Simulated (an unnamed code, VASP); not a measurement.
## AlRu: VASP beside the unnamed code

POSCAR

```
AlRu
1.0
    2.9975850000      0.0000000000      0.0000000000
    0.0000000000      2.9975850000      0.0000000000
    0.0000000000      0.0000000000      2.9975850000
Ru Al
1 1
Direct
    0.5000000000      0.5000000000      0.5000000000
    0.0000000000      0.0000000000      0.0000000000
```

INCAR.step1

```
SYSTEM = AlRu
PREC     = Accurate       ! precision mode
ENCUT    = 550            ! plane-wave cutoff, eV
ISMEAR   = -1             ! smearing method
SIGMA    = 0.011          ! smearing width, eV
LREAL    = .False.        ! projectors in reciprocal space
LASPH    = .True.         ! aspherical terms in the spheres
NELM     = 120            ! most SCF steps
NBANDS   = 16             ! bands
GGA      = PE             ! functional
ALGO     = Normal         ! electronic algorithm
EDIFF    = 1E-5           ! SCF threshold, eV
LWAVE    = .True.         ! write WAVECAR
LCHARG   = .False.        ! write CHGCAR
GGA_COMPAT= .False.
```

INCAR.step2

```
SYSTEM = AlRu
PREC     = Accurate       ! precision mode
ENCUT    = 550            ! plane-wave cutoff, eV
EDIFF    = 1E-6           ! SCF threshold, eV
ISMEAR   = -1             ! smearing method
SIGMA    = 0.011          ! smearing width, eV
LREAL    = .False.        ! projectors in reciprocal space
LASPH    = .True.         ! aspherical terms in the spheres
NELM     = 120            ! most SCF steps
ALGO     = Normal         ! electronic algorithm
ISIF     = 2              ! what is computed and relaxed
LWAVE    = .False.        ! write WAVECAR
LCHARG   = .False.        ! write CHGCAR
METAGGA  = R2SCAN         ! meta-GGA
LMIXTAU  = .True.       
NBANDS   = 16             ! bands
ISTART   = 1            
GGA_COMPAT= .False.
```

The input KPOINTS:

```
Automatic mesh
0
Gamma
  11 11 11
  0 0 0
```

Input for the unnamed code:

```yaml
crystal:
  lattice:
    - [2.997585, 0.0, 0.0]
    - [0.0, 2.997585, 0.0]
    - [0.0, 0.0, 2.997585]
  atoms:
    - { symbol: Ru, position: [0.5, 0.5, 0.5] }
    - { symbol: Al, position: [0.0, 0.0, 0.0] }
  symmetry: { tolerance: 0.0003 }
kpoints:
  mp_grid: { grid: [11, 11, 11], shift: [0, 0, 0] }
  band_path:
    path:
      - [0.0, 0.0, 0.0]
      - [0.0, 0.5, 0.0]
      - [0.5, 0.5, 0.0]
      - [0.0, 0.0, 0.0]
      - [0.5, 0.5, 0.5]
      - [0.0, 0.5, 0.0]
      - [0.5, 0.5, 0.5]
      - [0.5, 0.5, 0.0]
    npoints: 8
magnetization:
  spin_polarized: false
scf:
  occupations: { method: fermi_dirac, width: 0.011 }
  lower_state_search: "off"
  max_iter: 200
hamiltonian:
  pseudopotentials: { kind: paw }
  xc: r2scan
basis:
  ecutwfc: 500
  fft_grid_basis: typed
output:
  forces: true
  stress: true
  eigenvalues: true
  bader: true
  populations: true
  elf: true
  write_potential: true
  volumetric_format: npy
  dos:
    e_range: [-12, 8]
    de: 0.05
    projected: { site_lists: { Al: [Al], Ru: [Ru] } }
checkpoint:
  read: saved_state
```

Alike in both runs: task single point; functional r2SCAN; k mesh 11 × 11 × 11; occupations fermi-dirac, width 0.011 eV; no spin polarisation.

|  | VASP | unnamed code |
| --- | --- | --- |
| version | VASP 6.6.1 | unnamed code |
| potentials or method | VASP PAW PBE potentials, release 64 (Ru_pv, Al) | PAW plane waves |
| plane-wave cutoff (eV) | 550 | 500 |
| valence electrons in the cell | 17 | 19 |

|  | VASP | unnamed code | unnamed code less VASP |
| --- | --- | --- | --- |
| pressure (GPa) | -3.1 | -3.2 | -0.09 |

VASP's potentials were made for PBE, not for r2SCAN. With one functional, cell and mesh, what is left measures potentials, basis and numerics. VASP's potentials hold 17 valence electrons a cell and the unnamed code's 19, so a difference there can come from the potentials and not from the codes.
